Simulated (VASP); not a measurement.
A run of VASP 6.6.1:

INCAR

```
SYSTEM = TiSi2
  PREC = Accurate
  ENCUT = 520
  EDIFF = 1E-7
  ISMEAR = 0
  SIGMA = 0.05
  LREAL = .False.
  LASPH = .True.
  NELM = 60
  ALGO = Normal
  ISIF = 2
  LWAVE = .False.
  LCHARG = .True.
  GGA = PE
  LELF = .True.
  LVHAR = .True.
  NBANDS = 29
```

File KPOINTS:

```
Automatic mesh
0
Gamma
  10 10 10
  0 0 0
```

The input POSCAR:

```
TiSi2
1.0
    2.3377822484      4.0339355957      0.0000000000
    2.3377822484     -4.0339355957      0.0000000000
   -2.3377822484      0.0000000000     -4.1745062023
Ti Si
2 4
Direct
    0.7500000000      0.2500000000      0.5000000000
    0.5000000000      0.5000000000      0.0000000000
    0.0830000000      0.9170000000      0.5000000000
    0.4170000000      0.5830000000      0.5000000000
    0.1670000000      0.8330000000      0.0000000000
    0.8330000000      0.1670000000      0.0000000000
```

Potentials or basis: VASP PAW PBE potentials, release 64 (Ti_sv, Si).

Run with:

```sh
$ cat potpaw_PBE.64/Ti_sv/POTCAR potpaw_PBE.64/Si/POTCAR > POTCAR
$ mpirun -np 1 vasp_std > vasp.out
```

Hardware: 1 thread of Intel Xeon 8259CL, with other jobs on the host.

Q: Estimate the wall time of this run.

A: It took 13 min on 1 thread of Intel Xeon 8259CL (shared host), peak memory 0.44 GiB. Counts: scf iterations 15, k points 171.
